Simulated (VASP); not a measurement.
# SnO2 (C2) in VASP: notebook

The runs below take SnO2 through single point, with LDA.

Program: VASP 6.6.1. These are calculated values, not measurements. Logs are shortened: lines on timing, memory, paths and dates and some standing lists are left out, and cuts for length are marked.

### 1 The cell of the first run

It takes space group C2 (No. 5, monoclinic). Conventional cell: a = 10.849 Å, b = 6.263 Å, c = 6.263 Å, α = 90.00°, β = 125.26°, γ = 90.00°. Within 2.3 Å of Sn (site symmetry 2) lie 4 O at 1.69 to 2.21 Å. Sn (site symmetry 2) has 6 O at 2.08 Å within 2.8 Å. Within 2.9 Å of Sn (site symmetry 1) lie 6 O at 2.08 Å and 1 Sn at 2.83 Å. O (site symmetry 1) has 3 Sn at 1.69 to 2.08 Å within 2.2 Å. Within 2.8 Å of O (site symmetry 1) lie 3 Sn at 2.08 to 2.64 Å and 3 O at 2.74 Å. O (site symmetry 1) has 3 Sn at 2.08 Å and 3 O at 2.74 Å within 2.8 Å. O (site symmetry 1) has 3 Sn at 2.08 to 2.21 Å and 3 O at 2.74 Å within 2.8 Å.

### 2 Single point, LDA (atom 1 (Sn) moved by -0.528 Å along [1 0 0] and -0.528 Å along [0 0 1])

Contents of INCAR:

```
ALGO = Normal
EDIFF = 1E-6
ENCUT = 520
GGA = CA
ISIF = 2
ISMEAR = 0
LASPH = T
LCHARG = F
LREAL = F
LWAVE = F
NBANDS = 64
NELM = 80
PREC = Accurate
SIGMA = 0.05
```

Contents of KPOINTS:

```
k-points
0
Gamma
  6 6 6
```

Contents of POSCAR:

```
SnO2
1.0
    0.0000000000      4.4289551266      4.4289551266
    4.4289551266      0.0000000000      4.4289551266
    4.4289551266      4.4289551266      0.0000000000
Sn O
4 8
Direct
    0.1250000000      0.0057845226      0.6250000000
    0.6250000000      0.1250000000      0.1250000000
    0.1250000000      0.6250000000      0.1250000000
    0.1250000000      0.1250000000      0.1250000000
    0.8907311159      0.8907311159      0.8907311159
    0.8907311159      0.3278066522      0.8907311159
    0.8907311159      0.8907311159      0.3278066522
    0.3278066522      0.8907311159      0.8907311159
    0.9221933478      0.3592688841      0.3592688841
    0.3592688841      0.3592688841      0.9221933478
    0.3592688841      0.9221933478      0.3592688841
    0.3592688841      0.3592688841      0.3592688841
```

Potentials or basis: VASP PAW LDA potentials, release 64 (Sn_d, O).

Run with:

```
$ cat potpaw_LDA.64/Sn_d/POTCAR potpaw_LDA.64/O/POTCAR > POTCAR
$ mpirun -np 1 vasp_std > vasp.out
```

OUTCAR:

```text
EDIFF = 1E-6
   ENCUT = 520
   GGA = CA
   ISIF = 2
   ISMEAR = 0
   LASPH = T
   LREAL = F
   NELM = 80
   PREC = Accurate

 ion  position               nearest neighbor table
   1  0.125  0.006  0.625-  11 1.69   5 1.69   8 2.21   9 2.21   6 2.64  12 2.64   3 2.83   4 2.83
                             2 3.22   2 3.22   4 3.56   3 3.56
   2  0.625  0.125  0.125-   6 2.08   7 2.08  10 2.08  11 2.08   5 2.08  12 2.08   4 3.13   3 3.13
                             3 3.13   4 3.13   1 3.22   1 3.22
   3  0.125  0.625  0.125-   7 2.08   8 2.08   9 2.08  10 2.08   5 2.08  12 2.08   1 2.83   4 3.13
                             2 3.13   4 3.13   2 3.13   1 3.56
   4  0.125  0.125  0.125-   6 2.08   8 2.08   9 2.08  11 2.08  10 2.08   7 2.08   1 2.83   2 3.13
                             3 3.13   3 3.13   2 3.13   1 3.56
   5  0.891  0.891  0.891-   1 1.69   2 2.08   3 2.08
   6  0.891  0.328  0.891-   2 2.08   4 2.08   1 2.64
   7  0.891  0.891  0.328-   2 2.08   3 2.08   4 2.08
   8  0.328  0.891  0.891-   3 2.08   4 2.08   1 2.21
   9  0.922  0.359  0.359-   3 2.08   4 2.08   1 2.21
  10  0.359  0.359  0.922-   2 2.08   3 2.08   4 2.08
  11  0.359  0.922  0.359-   1 1.69   2 2.08   4 2.08
  12  0.359  0.359  0.359-   2 2.08   3 2.08   1 2.64

  LATTYP: Found a face centered cubic cell.
 ALAT       =     8.8579102532

  Lattice vectors:

 A1 = (   0.0000000000,   4.4289551266,   4.4289551266)
 A2 = (   4.4289551266,   0.0000000000,   4.4289551266)
 A3 = (   4.4289551266,   4.4289551266,   0.0000000000)

Analysis of symmetry for initial positions (statically):
=====================================================================
 Subroutine PRICEL returns:
 Original cell was already a primitive cell.

 Routine SETGRP: Setting up the symmetry group for a
 face centered cubic supercell.

 Subroutine GETGRP returns: Found  2 space group operations
 (whereof  1 operations were pure point group operations)
 out of a pool of 48 trial point group operations.

The static configuration has the point symmetry C_1 .
 The point group associated with its full space group is C_2 .

Analysis of symmetry for dynamics (positions and initial velocities):
=====================================================================
 Subroutine PRICEL returns:
 Original cell was already a primitive cell.

 Routine SETGRP: Setting up the symmetry group for a
 face centered cubic supercell.

 Subroutine GETGRP returns: Found  2 space group operations
 (whereof  1 operations were pure point group operations)
 out of a pool of 48 trial point group operations.

The dynamic configuration has the point symmetry C_1 .
 The point group associated with its full space group is C_2 .

 Subroutine INISYM returns: Found  2 space group operations
 (whereof  1 operations are pure point group operations),
 and found     1 'primitive' translations

----------------------------------------------------------------------------------------

                                     Primitive cell

  volume of cell :     173.7536

  direct lattice vectors                    reciprocal lattice vectors
     0.000000000  4.428955127  4.428955127    -0.112893445  0.112893445  0.112893445
     4.428955127  0.000000000  4.428955127     0.112893445 -0.112893445  0.112893445
     4.428955127  4.428955127  0.000000000     0.112893445  0.112893445 -0.112893445

  length of vectors
     6.263488407  6.263488407  6.263488407     0.195537182  0.195537182  0.195537182

  position of ions in fractional coordinates (direct lattice)
     0.125000000  0.005784523  0.625000000
     0.625000000  0.125000000  0.125000000
     0.125000000  0.625000000  0.125000000
     0.125000000  0.125000000  0.125000000
     0.890731116  0.890731116  0.890731116
     0.890731116  0.327806652  0.890731116
     0.890731116  0.890731116  0.327806652
     0.327806652  0.890731116  0.890731116
     0.922193348  0.359268884  0.359268884
     0.359268884  0.359268884  0.922193348
     0.359268884  0.922193348  0.359268884
     0.359268884  0.359268884  0.359268884

  ion indices of the primitive-cell ions
   primitive index   ion index
                 1           1
                 2           2
                 3           3
                 4           4
                 5           5
                 6           6
                 7           7
                 8           8
                 9           9
                10          10
                11          11
                12          12

----------------------------------------------------------------------------------------

 KPOINTS: k-points

Automatic generation of k-mesh.
 Grid dimensions read from file:
 generate k-points for:    6    6    6

 Generating k-lattice:

  Cartesian coordinates                     Fractional coordinates (reciprocal lattice)
    -0.018815574  0.018815574  0.018815574     0.166666667  0.000000000  0.000000000
     0.018815574 -0.018815574  0.018815574     0.000000000  0.166666667  0.000000000
     0.018815574  0.018815574 -0.018815574     0.000000000  0.000000000  0.166666667

  Length of vectors
     0.032589530  0.032589530  0.032589530

  Shift w.r.t. Gamma in fractional coordinates (k-lattice)
     0.000000000  0.000000000  0.000000000

 Subroutine IBZKPT returns following result:
 ===========================================

 Found     68 irreducible k-points:

 Following reciprocal coordinates:
            Coordinates               Weight
  0.000000  0.000000  0.000000      1.000000
  0.166667  0.000000  0.000000      2.000000
  0.000000  0.166667  0.000000      4.000000
  0.000000  0.000000  0.166667      2.000000
  0.333333  0.000000  0.000000      2.000000
  0.000000  0.333333  0.000000      4.000000
[... 16 lines left out ...]
  0.166667  0.166667 -0.333333      4.000000
  0.500000  0.333333  0.500000      4.000000
 [... further k-points ...]
   k-points           NKPTS =     68   k-points in BZ     NKDIM =     68   number of bands    NBANDS=     64
   number of dos      NEDOS =    301   number of ions     NIONS =     12
   total plane-waves  NPLWV = 110592
   dimension x,y,z NGX =    48 NGY =   48 NGZ =   48
   dimension x,y,z NGXF=    96 NGYF=   96 NGZF=   96
   ions per type =               4   8
   NGX,Y,Z   is equivalent  to a cutoff of  12.74, 12.74, 12.74 a.u.
   NGXF,Y,Z  is equivalent  to a cutoff of  25.48, 25.48, 25.48 a.u.
 SYSTEM =  unknown system
   PREC   = accura    normal or accurate (medium, high low for compatibility)
   ISTART =      0    job   : 0-new  1-cont  2-samecut
   ICHARG =      2    charge: 1-file 2-atom 10-const
   ISPIN  =      1    spin polarized calculation?
   LNONCOLLINEAR =      F non collinear calculations
   LSORBIT =      F    spin-orbit coupling
   LASPH  =      T    aspherical Exc in radial PAW
   ENCUT  =  520.0 eV  38.22 Ry    6.18 a.u.  11.65 11.65 11.65*2*pi/ulx,y,z
   NELM   =     80;   NELMIN=  2; NELMDL= -5     # of ELM steps
   EDIFF  = 0.1E-05   stopping-criterion for ELM
   LREAL  =      F    real-space projection
[... 7 lines left out ...]
   TEBEG  =    0.0;   TEEND  =   0.0 temperature during run
   PSTRESS=    0.0 pullay stress
   NELECT =     104.0000    total number of electrons
   NUPDOWN=      -1.0000    fix difference up-down
   EMIN   =  10.00;   EMAX   =-10.00  energy-range for DOS
   EFERMI =   0.00;   METHOD = LEGACY
   ISMEAR =     0;   SIGMA  =   0.05  broadening in eV -4-tet -1-fermi 0-gaus
   EFERMI_NEDOS =   21; number of points for ismear=-14 and -15
   IALGO  =     38    algorithm
   IMIX   =      4    mixing-type and parameters
     AMIX     =   0.40;   BMIX     =  1.00
     AMIX_MAG =   1.60;   BMIX_MAG =  1.00
  volume/ion in A,a.u.               =      14.48        97.71
  Fermi-wavevector in a.u.,A,eV,Ry     =   1.379668  2.607195 25.898478  1.903484
  Thomas-Fermi vector in A             =   2.504616
   LORBIT       =      0    0 simple, 1 ext, 2 COOP (PROOUT), +10 PAW based schemes
   GGA     = CA    functional components
   LHFCALC =     F    Hartree Fock is set to
   AEXX    =    0.0000 exact exchange contribution
   IVDW    =     0    specifies the selected vdW correction
   LEPSILON=     F    determine dielectric tensor
   LRPA    =     F    only Hartree local field effects (RPA)
 non-spin polarized calculation
 Gauss-broadening in eV      SIGMA  =   0.05
  energy-cutoff  :      520.00
  volume of cell :      173.75
 maximum number of plane-waves:      4720
 NGX is ok and might be reduce to    48

 number of electron     104.0000012 magnetization

 Free energy of the ion-electron system (eV)
  ---------------------------------------------------
  ext. energy  EPLUGINS =         0.00000000
  ---------------------------------------------------
  free energy    TOTEN  =       -76.13028247 eV

  energy without entropy =      -76.13028247  energy(sigma->0) =      -76.13028247

 E-fermi :   4.1598     XC(G=0): -10.4403

 val. band max:        3.8442544190   @ k =   0.3333   0.0000   0.3333
 cond. band min:       4.5716291895   @ k =   0.0000   0.0000   0.0000
 fundamental gap:      0.7273747705
 Fermi energy:         4.1598340129

 k-point     1 :       0.0000    0.0000    0.0000
  band No.  band energies     occupation
      1     -19.9492      2.00000
      2     -19.0841      2.00000
      3     -17.8661      2.00000
      4     -17.6530      2.00000
      5     -17.5251      2.00000
      6     -17.5139      2.00000
[... 56 lines left out ...]
     63      13.4390      0.00000
     64      13.8693      0.00000

 k-point     2 :       0.1667    0.0000    0.0000
  band No.  band energies     occupation
      1     -19.9471      2.00000
      2     -19.0748      2.00000
      3     -17.8554      2.00000
      4     -17.6184      2.00000
      5     -17.5252      2.00000
      6     -17.5152      2.00000
[... 1463 lines left out ...]
     63      13.0509      0.00000
     64      13.4177      0.00000

 k-point    24 :       0.5000    0.3333    0.5000
  band No.  band energies     occupation
      1     -19.9400      2.00000
      2     -19.0730      2.00000
      3     -17.7543      2.00000
      4     -17.5537      2.00000
      5     -17.4894      2.00000
      6     -17.4506      2.00000
[... 56 lines left out ...]
     63      12.8685      0.00000
     64      13.0236      0.00000

 [... further k-points ...]
[... 5 lines left out ...]
  --------------------------------------------------------------------------------------
  -------------------------------------------------------------------------------------
  Total       15.9220492      1.8550674     15.9220492      3.2483062     -3.2483063    -15.7467430
  in kB      146.8167845     17.1055264    146.8167845     29.9525439    -29.9525443   -145.2002906
  external PRESSURE =     103.5796985 kB  Pullay stress =       0.0000000 kB

 VOLUME and BASIS-vectors are now :
 -----------------------------------------------------------------------------
  energy-cutoff  :      520.00
  volume of cell :      173.75
      direct lattice vectors                 reciprocal lattice vectors
     0.000000000  4.428955127  4.428955127    -0.112893445  0.112893445  0.112893445
     4.428955127  0.000000000  4.428955127     0.112893445 -0.112893445  0.112893445
     4.428955127  4.428955127  0.000000000     0.112893445  0.112893445 -0.112893445

 POSITION                                       TOTAL-FORCE (eV/Angst)
 -----------------------------------------------------------------------------------
      2.79372      3.32172      0.57924         8.815928     -0.000000      8.815928
      1.10724      3.32172      3.32172         2.961206     -0.000000      2.961206
      3.32172      1.10724      3.32172         0.651865      4.672426     -1.414718
      1.10724      1.10724      1.10724        -1.414718     -4.672426      0.651865
      7.89002      7.89002      7.89002         2.828757      0.412831     -9.875050
      5.39685      7.89002      5.39685        -0.488026      0.416619     -1.031432
      5.39685      5.39685      7.89002        -0.176854      0.257404     -0.543808
      7.89002      5.39685      5.39685        -0.896986     -0.549775     -0.830882
      3.18237      5.67554      5.67554        -0.830882      0.549775     -0.896986
      5.67554      5.67554      3.18237        -0.543808     -0.257404     -0.176854
      5.67554      3.18237      5.67554        -9.875050     -0.412831      2.828757
      3.18237      3.18237      3.18237        -1.031432     -0.416619     -0.488026
 -----------------------------------------------------------------------------------
    total drift:                                0.000788     -0.000002      0.000789

  FREE ENERGIE OF THE ION-ELECTRON SYSTEM (eV)
  ---------------------------------------------------
  free  energy   TOTEN  =       -76.1302824665 eV

  energy  without entropy=      -76.1302824665  energy(sigma->0) =      -76.13028247
```

Wall time 10 min (1 thread of Oxide Virtual Turin-like, shared host); peak memory 0.58 GiB.

Results:

| Property | Result |
| --- | --- |
| Free energy | -76.1303 eV |
| Pressure | 10.4 GPa |
| Largest force | 12.468 eV/Å |
| Band gap on the k mesh | 0.73 eV |

Forces in eV/Å, atoms in the order of the input:
```
Sn   8.816  0.000  8.816
Sn   2.961  0.000  2.961
Sn   0.652  4.672 -1.415
Sn  -1.415 -4.672  0.652
O    2.829  0.413 -9.875
O   -0.488  0.417 -1.031
O   -0.177  0.257 -0.544
O   -0.897 -0.550 -0.831
O   -0.831  0.550 -0.897
O   -0.544 -0.257 -0.177
O   -9.875 -0.413  2.829
O   -1.031 -0.417 -0.488
```

Caveat: the cell differs from its parent crystal (atom 1 (Sn) moved by -0.528 Å along [1 0 0] and -0.528 Å along [0 0 1]); the stress differs along the axes, from 2 to 15 GPa; semilocal functionals underestimate gaps, and a narrow one can read as zero; spin-orbit coupling is left out, which moves the levels of the heavy elements; forces of over 1 eV/Å act on the atoms, so gaps and moduli don't describe the material at rest. A k mesh can miss the band edges.

[end of part 1 of 2]
